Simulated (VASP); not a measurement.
Write the native input for VASP 6.6.1 that does the following.

```yaml
Task: single point
Functional: PBE
Potentials_or_basis: VASP PAW PBE potentials, release 64 (Sb, S, Au)
Cutoff: 500 eV
k_mesh: 2 × 3 × 3
Occupations: gaussian, width 0.15 eV
Spin: no spin polarisation
Dipole_correction: no
Further_INCAR_settings: ALGO = Normal; EDIFF = 1e-06; NBANDS = 37
```

The structure of SbAu3S3 lies in POSCAR:

```
SbAu3S3
1.0
    5.3742753295      0.0000000000      0.0000000000
    0.0000000000      3.4194398649      4.3579252707
    0.0000000000     -3.4194398649      4.3579252707
Sb S Au
1 3 3
Direct
    0.0000000000      0.8808393551      0.8808393551
    0.5000000000      0.9147699940      0.4087178374
    0.5000000000      0.4087178374      0.9147699940
    0.5000000000      0.7872418100      0.7872418100
    0.0000000000      0.4142046470      0.4142046470
    0.0000000000      0.9196236145      0.3757122720
    0.0000000000      0.3757122720      0.9196236145
```

The cell was generated, and may not be a known phase.

The input as run:

INCAR

```
SYSTEM = SbAu3S3
ALGO = Normal ; EDIFF = 1E-6
ENCUT = 500 ; GGA = PE
GGA_COMPAT = .FALSE. ; ISIF = 2
ISMEAR = 0 ; LASPH = .TRUE.
LCHARG = .FALSE. ; LREAL = .FALSE.
LWAVE = .FALSE. ; NBANDS = 37
NELM = 120 ; PREC = Accurate
SIGMA = 0.15
```

KPOINTS

```
k-points
0
G
  2 3 3
  0 0 0
```

Potentials or basis: VASP PAW PBE potentials, release 64 (Sb, S, Au).

The run is started by

```sh
$ cat potpaw_PBE.64/Sb/POTCAR potpaw_PBE.64/S/POTCAR potpaw_PBE.64/Au/POTCAR > POTCAR
$ mpirun -np 1 vasp_std > vasp.out
```

It gave:

- Pressure: -0.3 GPa
- Largest force: 0.218 eV/Å
- Band gap on the k mesh: zero (bands 28 and 29 overlap by 1.74 eV)

Caveat: the k points lie up to 0.58 Å⁻¹ apart, too coarse for converged energies and pressures of a metal; spin-orbit coupling is left out, which moves the levels of the heavy elements.

Wall time 48 s on 1 thread of Intel Xeon 8481C (shared host), peak memory 0.26 GiB.
